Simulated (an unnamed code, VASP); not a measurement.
**Cs2H in VASP and in the unnamed code**

File INCAR:

```
SYSTEM = Cs2H
  ALGO = Normal
  EDIFF = 1E-6
  EDIFFG = -0.01
  ENCUT = 600
  GGA = PE
  IBRION = 2
  ISIF = 3
  ISMEAR = 0
  LASPH = .TRUE.
  LCHARG = .FALSE.
  LREAL = .FALSE.
  LWAVE = .FALSE.
  NELM = 80
  NSW = 100
  PREC = Accurate
  SIGMA = 0.1
```

KPOINTS

```
k-points
0
G
  6 6 8
  0 0 0
```

The input POSCAR:

```
Cs2H
1.0
    6.8408108620      0.0000000000      0.0000000000
    0.0000000000      6.8408108620      0.0000000000
    0.0000000000      0.0000000000      4.4061731259
Cs H
4 2
Direct
    0.3060000000      0.3060000000      0.0000000000
    0.1940000000      0.8060000000      0.5000000000
    0.6940000000      0.6940000000      0.0000000000
    0.8060000000      0.1940000000      0.5000000000
    0.0000000000      0.0000000000      0.0000000000
    0.5000000000      0.5000000000      0.5000000000
```

Input for the unnamed code:

```yaml
crystal:
  lattice:
    - [6.840810862, 0.0, 0.0]
    - [0.0, 6.840810862, 0.0]
    - [0.0, 0.0, 4.4061731259]
  atoms:
    - { symbol: Cs, position: [0.306, 0.306, 0.0] }
    - { symbol: Cs, position: [0.194, 0.806, 0.5] }
    - { symbol: Cs, position: [0.694, 0.694, 0.0] }
    - { symbol: Cs, position: [0.806, 0.194, 0.5] }
    - { symbol: H, position: [0.0, 0.0, 0.0] }
    - { symbol: H, position: [0.5, 0.5, 0.5] }
basis:
  ecutwfc: 420
kpoints:
  mp_grid: { grid: [6, 6, 8] }
hamiltonian:
  xc: pbe
scf:
  occupations: { method: gaussian, width: 0.1 }
output:
  forces: true
  stress: true
  eigenvalues: true
relax:
  adjacent_minimum: "off"
  f_tol: 0.01
  max_steps: 80
  cell: { stress_tol: 0.05 }
```

Alike in both runs: task relaxation of cell and atoms; functional PBE; k mesh 6 × 6 × 8; occupations gaussian, width 0.1 eV; no spin polarisation.

```csv
,VASP,unnamed code
version,VASP 6.6.1,unnamed code
potentials or method,"VASP PAW PBE potentials, release 64 (Cs_sv, H)","scalar-relativistic, plane waves, PAW"
plane-wave cutoff (eV),600,420
valence electrons in the cell,38,38
```

```csv
,VASP,unnamed code,unnamed code less VASP
"gap on the k mesh at the Fermi level, each at its own relaxed structure (eV)",none,none,-
relaxed volume (Å³/atom),53.88,54.31,+0.422
relaxed length of the cell vector where the two differ most in proportion (Å),8.405,8.435,+0.0303
```

A gap of «none» marks a metal or a gap that the smearing closes.

Spin-orbit coupling is off throughout. Noted on VASP's run: the volume moved by over 15 %.

Cost of the runs:

|  | VASP | unnamed code |
| --- | --- | --- |
| wall time | not given | 214 s |
| run on | 1 core | 1 thread |
| processor | Intel Xeon 8259CL | Intel Xeon 6975P-C (Granite Rapids) |
| launch command | `mpirun -np 1 vasp_std > vasp.out` | `dft run input.yaml --threads 1 --pin off --max-ram 2560MiB --backend cpu --events-out ev --progress --plain --runs-dir out` |

Each run was timed once on a host shared with other jobs, which can slow it. The unnamed code's time covers its whole relaxation, of 13 steps. The unnamed code was a development build. These times show the scale of the cost.
